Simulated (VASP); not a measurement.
MoSeS: relaxation of the atoms with PBE+D3(BJ)

MoSeS, a slab with vacuum:

```
Mo S Se
1.0
     3.21715    0.00000    0.00000
    -1.60857    2.78613    0.00000
     0.00000    0.00000   20.24287
Mo S Se
1 1 1
Direct
  0.00000 0.00000 0.50434
  0.33333 0.66667 0.58010
  0.33333 0.66667 0.41990
```

```json
{"Program": "VASP 6.6.1", "Task": "relaxation of the atoms", "Functional": "PBE", "Dispersion": "D3(BJ)", "Potentials or basis": "VASP PAW PBE potentials, release 64 (Mo_sv, S, Se)", "Cutoff": "450 eV", "k mesh": "9 × 9 × 1", "Occupations": "gaussian, width 0.05 eV", "Spin": "no spin polarisation", "Dipole correction": "yes", "Further INCAR settings": "ALGO = Normal; EDIFF = 1e-07; NELMDL = -8; IBRION = 2; EDIFFG = -0.04; NSW = 60"}
```

```yaml
Energy_gained_by_relaxing: 0.0 meV/atom
Ionic_steps: 3
Largest_force_after_relaxing: 0.011 eV/Å
Band_gap_on_the_k_mesh: 1.67 eV
Dispersion_energy_per_atom: -0.334 eV
```

Forces on the atoms (eV/Å):
```
Mo   0.000  0.000 -0.003
S    0.000  0.000  0.011
Se   0.000  0.000 -0.008
```

Final structure:
```cif
data_structure
_symmetry_space_group_name_H-M 'P 1'
_symmetry_Int_Tables_number 1
_cell_length_a 3.2171
_cell_length_b 3.2171
_cell_length_c 20.2429
_cell_angle_alpha 90.000
_cell_angle_beta 90.000
_cell_angle_gamma 120.000
_cell_volume 181.44
loop_
_atom_site_label
_atom_site_type_symbol
_atom_site_fract_x
_atom_site_fract_y
_atom_site_fract_z
_atom_site_occupancy
Mo1 Mo 0.00000 0.00000 0.50440 1
S1 S 0.33333 0.66667 0.58009 1
Se1 Se 0.33333 0.66667 0.41986 1
```

Levels at points of the mesh, in eV from the valence-band top:
| k point | band 9 | band 10 | band 11 | band 12 | band 13 | band 14 | band 15 | band 16 | band 17 |
| --- | --- | --- | --- | --- | --- | --- | --- | --- | --- |
| (0.00, 0.00, 0.00) | -2.42 | -2.00 | -1.14 | -1.14 | -0.09 | 2.89 | 2.89 | 3.22 | 3.22 |

It took 2.8 min on 1 thread of Oxide Virtual Turin-like Processor, on a shared host, peak memory 0.26 GiB.
